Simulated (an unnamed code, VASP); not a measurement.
## BaCo3: VASP beside the unnamed code

INCAR

```
SYSTEM = BaCo3
PREC = Accurate
ENCUT = 520
EDIFF = 1E-6
ISMEAR = 0
SIGMA = 0.05
LREAL = .False.
LASPH = .True.
NELM = 150
ALGO = Normal
ISIF = 2
LWAVE = .False.
LCHARG = .False.
ISPIN = 2
MAGMOM = 0 1.49 1.49 1.49
LORBIT = 11
LMAXMIX = 4
GGA = PS
NBANDS = 30
```

KPOINTS

```
Automatic mesh
0
Gamma
  8 8 8
  0 0 0
```

Contents of POSCAR:

```
BaCo3
1.0
    3.8678967641      0.0000000000      0.0000000000
    0.0000000000      3.8678967641      0.0000000000
    0.0000000000      0.0000000000      3.8678967641
Ba Co
1 3
Direct
    0.0000000000      0.0000000000      0.0000000000
    0.0000000000      0.5000000000      0.5000000000
    0.5000000000      0.5000000000      0.0000000000
    0.5000000000      0.0000000000      0.5000000000
```

Input for the unnamed code:

```yaml
crystal:
  lattice:
    - [3.8678967641, 0.0, 0.0]
    - [0.0, 3.8678967641, 0.0]
    - [0.0, 0.0, 3.8678967641]
  atoms:
    - { symbol: Ba, position: [0.0, 0.0, 0.0] }
    - { symbol: Co, position: [0.0, 0.5, 0.5], spin: 1.49 }
    - { symbol: Co, position: [0.5, 0.5, 0.0], spin: 1.49 }
    - { symbol: Co, position: [0.5, 0.0, 0.5], spin: 1.49 }
basis:
  ecutwfc: 420
  ecutrho_ratio: 4
kpoints:
  mp_grid: { grid: [8, 8, 8] }
hamiltonian:
  xc: pbesol
scf:
  occupations: { method: gaussian, width: 0.05 }
output:
  forces: true
  stress: true
  eigenvalues: true
  populations: true
magnetization:
  spin_polarized: true
```

Alike in both runs: task single point; functional PBEsol; k mesh 8 × 8 × 8; occupations gaussian, width 0.05 eV; collinear spin.

|  | VASP | unnamed code |
| --- | --- | --- |
| version | VASP 6.6.1 | unnamed code |
| potentials or method | VASP PAW PBE potentials, release 64 (Ba_sv, Co) | scalar-relativistic, plane waves, PAW |
| plane-wave cutoff (eV) | 520 | 420 |
| valence electrons in the cell | 37 | 61 |

VASP gave:

- pressure (GPa): 9.6
- net moment per atom (μB): 0.96
- size of the moment on the site where the two differ most (μB): 0.11

**Question.** What did the unnamed code give for the same quantities?

**Answer.** Pressure (GPa): 3.9; net moment per atom (μB): 0.95; size of the moment on the site where the two differ most (μB): 0.02.

VASP's potentials were made for PBE, not for PBEsol. Site moments also hang on the region over which each program counts them. One of these differences is far larger than is usual between the two programs; its cause wasn't traced. VASP's potentials hold 37 valence electrons a cell and the unnamed code's 61, so a difference there can come from the potentials and not from the codes.

Spin-orbit coupling is off throughout.
